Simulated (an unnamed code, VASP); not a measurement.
## One calculation of OsI3, two programs

```xyz
4
Lattice="5.6099 0.0000 0.0000 0.0000 5.6099 0.0000 0.0000 0.0000 5.6099" Properties=species:S:1:pos:R:3 pbc="T T T"
Os    0.0000    0.0000    0.0000
I     2.8049    0.0000    0.0000
I     0.0000    0.0000    2.8049
I     0.0000    2.8049    0.0000
```

Alike in both runs: task single point; functional PBE; k mesh 6 × 6 × 6; occupations gaussian, width 0.05 eV; collinear spin; Hubbard terms Os d U = 2.0 eV.

|  | VASP | unnamed code |
| --- | --- | --- |
| version | VASP 6.6.1 | unnamed code |
| potentials or method | VASP PAW PBE potentials, release 64 (Os, I) | scalar-relativistic, plane waves, PAW |
| plane-wave cutoff (eV) | 520 | 420 |
| valence electrons in the cell | 29 | 67 |

```tsv
	VASP	unnamed code	unnamed code less VASP
gap on the k mesh at the Fermi level (eV)	none	none	-
pressure (GPa)	-0.6	-0.6	-0.07
net moment per atom (μB)	0.78	0.77	-0.010
size of the moment on the site where the two differ most (μB)	2.63	2.11	-0.523
```

Site moments also hang on the region over which each program counts them. The programs project onto different local orbitals, so the same U acts differently, and such runs can settle in different states. A gap of «none» marks a metal or a gap that the smearing closes. VASP's potentials hold 29 valence electrons a cell and the unnamed code's 67, so a difference there can come from the potentials and not from the codes. The unnamed code's warnings: filled band counts differ across k points, xc potential rough in thin density.

Neither program's run includes spin-orbit coupling.

How long it took:

- unnamed code: 24 s of wall time on 2 threads of an Arm Neoverse V2, started by `dft run input.yaml --threads 2 --pin off --max-ram 2662MiB --backend cpu --events-out ev --progress --plain --runs-dir out`.

Each time is that of a single run on a shared host, so it is rough. A time includes anything else that the run computed. The unnamed code was a development build. These times show the scale of the cost.
